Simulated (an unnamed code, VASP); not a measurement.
## Si2W: VASP beside the unnamed code

File INCAR:

```
SYSTEM = Si2W
PREC     = Accurate       ! precision mode
ENCUT    = 520            ! plane-wave cutoff, eV
EDIFF    = 1E-6           ! SCF threshold, eV
ISMEAR   = 0              ! smearing method
SIGMA    = 0.03           ! smearing width, eV
LREAL    = .False.        ! projectors in reciprocal space
LASPH    = .True.         ! aspherical terms in the spheres
NELM     = 80             ! most SCF steps
ALGO     = Normal         ! electronic algorithm
ISIF     = 2              ! what is computed and relaxed
LWAVE    = .False.        ! write WAVECAR
LCHARG   = .False.        ! write CHGCAR
NBANDS   = 43             ! bands
```

File KPOINTS:

```
regular mesh
0
Gamma
  9 9 6
  0 0 0
```

Contents of POSCAR:

```
Si2W
1.0
    4.4362922824      0.0000000000      0.0000000000
   -2.2181461412      3.8419418152      0.0000000000
    0.0000000000      0.0000000000      6.9126306345
Si W
6 3
Direct
    0.8361210222      0.6722420443      0.5000000000
    0.1638789778      0.8361210222      0.8333333333
    0.6722420443      0.8361210222      0.1666666667
    0.1638789778      0.3277579557      0.5000000000
    0.8361210222      0.1638789778      0.8333333333
    0.3277579557      0.1638789778      0.1666666667
    0.0000000000      0.5000000000      0.1666666667
    0.5000000000      0.5000000000      0.8333333333
    0.5000000000      0.0000000000      0.5000000000
```

Input for the unnamed code:

```yaml
crystal:
  lattice:
    - [4.4362922824, 0.0, 0.0]
    - [-2.2181461412, 3.8419418152, 0.0]
    - [0.0, 0.0, 6.9126306345]
  atoms:
    - { symbol: Si, position: [0.8361210222, 0.6722420443, 0.5] }
    - { symbol: Si, position: [0.1638789778, 0.8361210222, 0.8333333333] }
    - { symbol: Si, position: [0.6722420443, 0.8361210222, 0.1666666667] }
    - { symbol: Si, position: [0.1638789778, 0.3277579557, 0.5] }
    - { symbol: Si, position: [0.8361210222, 0.1638789778, 0.8333333333] }
    - { symbol: Si, position: [0.3277579557, 0.1638789778, 0.1666666667] }
    - { symbol: W, position: [0.0, 0.5, 0.1666666667] }
    - { symbol: W, position: [0.5, 0.5, 0.8333333333] }
    - { symbol: W, position: [0.5, 0.0, 0.5] }
basis:
  ecutwfc: 420
kpoints:
  mp_grid: { grid: [9, 9, 6] }
hamiltonian:
  xc: lda
  pseudopotentials: { kind: paw, paw: { folder: soft_1 } }
scf:
  occupations: { method: gaussian, width: 0.03 }
output:
  forces: true
  stress: true
  eigenvalues: true
```

Alike in both runs: task single point; functional LDA; k mesh 9 × 9 × 6; occupations gaussian, width 0.03 eV; no spin polarisation.

```csv
,VASP,unnamed code
version,VASP 6.6.1,unnamed code
potentials or method,"VASP PAW LDA potentials, release 64 (Si, W_sv), cutoff 520 eV","scalar-relativistic, plane waves, PAW"
valence electrons in the cell,66,66
```

```csv
,VASP,unnamed code,unnamed code less VASP
gap on the k mesh at the Fermi level (eV),0.45,0.45,+0.005
least direct gap on the mesh (eV),0.82,0.82,+0.002
pressure (GPa),1.9,1.2,-0.72
"traceless stress, the component that is largest in VASP (GPa)",-13.86,-13.70,+0.162
rms of the force components (eV/Å),0.044,0.046,+0.0015
```

LDA's correlation is that of Perdew and Zunger in VASP and of Perdew and Wang (1992) in the unnamed code. Atom by atom the forces differ by 0.002 eV/Å (rms over components).

Spin-orbit coupling is off throughout.

Cost of the runs:

|  | VASP | unnamed code |
| --- | --- | --- |
| wall time | not given | 12 s |
| run on | 1 core | 4 threads |
| processor | Intel Xeon Platinum 8559C (Emerald Rapids) | Arm Neoverse N1 |
| launch command | `mpirun -np 1 vasp_std > vasp.out` | `dft run input.yaml --threads 4 --pin off --max-ram 8192MiB --backend cpu --events-out ev --progress --plain --runs-dir out` |

Each run was timed once on a shared host, so it is rough. A run may also have computed things that aren't shown. The unnamed code was a development build.
